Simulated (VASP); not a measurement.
**HfB2: elastic constants with PBEsol**

The system is HfB2.

```
Hf B
1.0
     3.09358    0.00000    0.00000
    -1.54679    2.67912    0.00000
     0.00000    0.00000    3.39906
Hf B
1 2
Cartesian
  0.0000 0.0000 0.0000
  0.0000 1.7861 1.6995
  1.5468 0.8930 1.6995
```

```json
{"Program": "VASP 6.6.1", "Task": "elastic constants", "Functional": "PBEsol", "Potentials or basis": "VASP PAW PBE potentials, release 64 (Hf_pv, B)", "Cutoff": "600 eV", "k mesh": "16 × 16 × 12", "Occupations": "fermi-dirac, width 0.08 eV", "Spin": "no spin polarisation", "Dipole correction": "no", "Ions in elastic constants": "relaxed", "Further INCAR settings": "ALGO = Normal; EDIFF = 1e-08; IBRION = 6; POTIM = 0.015; NSW = 1; ISIF = 3"}
```

```json
{
  "Voigt bulk modulus": "305 GPa",
  "Highest phonon frequency at Γ": "863 cm⁻¹"
}
```

Phonon frequencies in cm⁻¹ (negative: imaginary):
| q point | frequencies |
| --- | --- |
| (0.000, 0.000, 0.000) | 0 0 0 475 475 511 574 863 863 |

Elastic tensor in Voigt notation (GPa, in the Cartesian axes of the cell as first typed):
```
694  81 166   0   0   0
 81 694 166   0   0   0
166 166 534   0   0   0
  0   0   0 311   0   0
  0   0   0   0 311   0
  0   0   0   0   0 306
```

Clamped-ion elastic tensor (GPa):
```
694  81 166   0   0   0
 81 694 166   0   0   0
166 166 534   0   0   0
  0   0   0 311   0   0
  0   0   0   0 311   0
  0   0   0   0   0 306
```

Wall time 77 min on 1 thread of Oxide Virtual Turin-like Processor, with other jobs on the host, peak memory 0.75 GiB.

Note on the elastic constants: the cell is under a pressure of 10.1 GPa, the mean of the first three numbers on OUTCAR's first "in kB" line. By convention, VASP's IBRION = 6 tables give the curvature of the energy in logarithmic strain, while the moduli and stability follow from the slopes of stress against strain. In a stressed cell the two differ by the pressure in the nine constants of the upper-left block (C11, C12, …, C33). So 10.1 GPa was added to those nine, and the others, such as C44, are unchanged. That makes C11 694 GPa in place of 684, and the Voigt bulk modulus 305 GPa in place of 295.

Caveat: the cell is under stress, which shifts elastic constants; the PAW data sets were made with another functional, which shifts forces and pressure a little.
